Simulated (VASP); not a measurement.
A run of VASP 6.6.1 is set up as follows.

INCAR

```
SYSTEM = MoS2
PREC     = Accurate       ! precision mode
ENCUT    = 520            ! plane-wave cutoff, eV
EDIFF    = 1E-6           ! SCF threshold, eV
ISMEAR   = 0              ! smearing method
SIGMA    = 0.02           ! smearing width, eV
LREAL    = .False.        ! projectors in reciprocal space
LASPH    = .True.         ! aspherical terms in the spheres
NELM     = 100            ! most SCF steps
ALGO     = Normal         ! electronic algorithm
ISIF     = 2              ! what is computed and relaxed
LWAVE    = .False.        ! write WAVECAR
LCHARG   = .False.        ! write CHGCAR
GGA      = PE             ! functional
NBANDS   = 35             ! bands
```

File KPOINTS:

```
regular mesh
0
Gamma
  12 12 2
  0 0 0
```

The input POSCAR:

```
MoS2
1.0
    3.1851397943      0.0000000029      0.0000000000
   -1.5925698996      2.7584119750      0.0000000000
    0.0000000000      0.0000000000     14.7908741452
Mo S
2 4
Direct
    0.6666666667      0.3333333333      0.2500000000
    0.3333333333      0.6666666667      0.7500000000
    0.6666666667      0.3333333333      0.6443534287
    0.3333333333      0.6666666667      0.3556465713
    0.6666666667      0.3333333333      0.8556465713
    0.3333333333      0.6666666667      0.1443534287
```

Potentials or basis: VASP PAW PBE potentials, release 64 (Mo_sv, S).

Run with:

```sh
$ cat potpaw_PBE.64/Mo_sv/POTCAR potpaw_PBE.64/S/POTCAR > POTCAR
$ mpirun -np 1 vasp_std > vasp.out
```

Estimate the band gap on the k mesh.

1.46 eV (least direct gap 1.67 eV).

Predict the pressure.

-0.1 GPa.

Predict the largest force.

0.012 eV/Å.

Forces in eV/Å, atoms in the order of the input:
```
Mo   0.000  0.000  0.000
Mo   0.000  0.000  0.000
S    0.000  0.000  0.012
S    0.000  0.000 -0.012
S    0.000  0.000 -0.012
S    0.000  0.000  0.012
```

Caveat: this functional lacks dispersion, which binds layers or chains, so the pressure and a relaxed spacing across them are unreliable. A k mesh can miss the band edges.

The PBE single point behind this (6 atoms in its input) took 2.9 min (wall time) on one MPI rank of AMD EPYC 7R43 (Zen 3). The host was shared with other jobs.
